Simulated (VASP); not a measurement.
The system is SmIn2As3.

```
CELL_PARAMETERS angstrom
5.70219 0.00000 0.00000
-2.85109 4.93824 0.00000
0.00000 0.00000 5.34289
ATOMIC_POSITIONS crystal
Sm 0.00000 0.00000 0.00000
In 0.66667 0.33333 0.00000
In 0.33333 0.66667 0.00000
As 0.50000 0.50000 0.50000
As 0.50000 0.00000 0.50000
As 0.00000 0.50000 0.50000
```

The cell was generated, and may not be a known phase.

| Property | Result |
| --- | --- |
| Program | VASP 6.6.1 |
| Task | relaxation of cell and atoms |
| Functional | PBE |
| Potentials or basis | VASP PAW PBE potentials, release 64 (Sm_3, In_d, As), 4f in core |
| Cutoff | 500 eV |
| k mesh | 12 × 12 × 8 |
| Occupations | gaussian, width 0.1 eV |
| Spin | no spin polarisation |

At the start: pressure 0.3 GPa; volume 25.07 Å³/atom.

Where does the relaxation end?

Over 6 steps the energy falls by 3.8 meV/atom and the volume is 25.13 Å³/atom (+0.2 %); space group P6/mmm (No. 191, to 0.1 Å) before and after.

The path:
| step | energy change (eV) | largest force (eV/Å) | pressure (GPa) | volume (Å³) |
| --- | --- | --- | --- | --- |
| 1 | 0.0000 | 0.0000 | 0.28 | 150.45 |
| 2 | -0.0124 | 0.0000 | -0.16 | 151.40 |
| 3 | -0.0174 | 0.0000 | -0.77 | 152.85 |
| 4 | -0.0179 | 0.0000 | -0.62 | 152.46 |
| 5 | -0.0228 | 0.0000 | 0.06 | 150.50 |
| 6 | -0.0229 | 0.0000 | -0.04 | 150.78 |

Final structure:
```
CELL_PARAMETERS angstrom
5.78270 0.00000 0.00000
-2.89135 5.00796 0.00000
0.00000 0.00000 5.20650
ATOMIC_POSITIONS crystal
Sm 0.00000 0.00000 0.00000
In 0.66667 0.33333 0.00000
In 0.33333 0.66667 0.00000
As 0.50000 0.50000 0.50000
As 0.50000 0.00000 0.50000
As 0.00000 0.50000 0.50000
```

The PBE cell relaxation behind this (6 atoms in its input) needed 35 min of wall time on one MPI rank of Intel Xeon Platinum 8375C (Ice Lake). Launch command: `mpirun -np 1 vasp_std > vasp.out`. The host was shared with other jobs, which can slow a run.
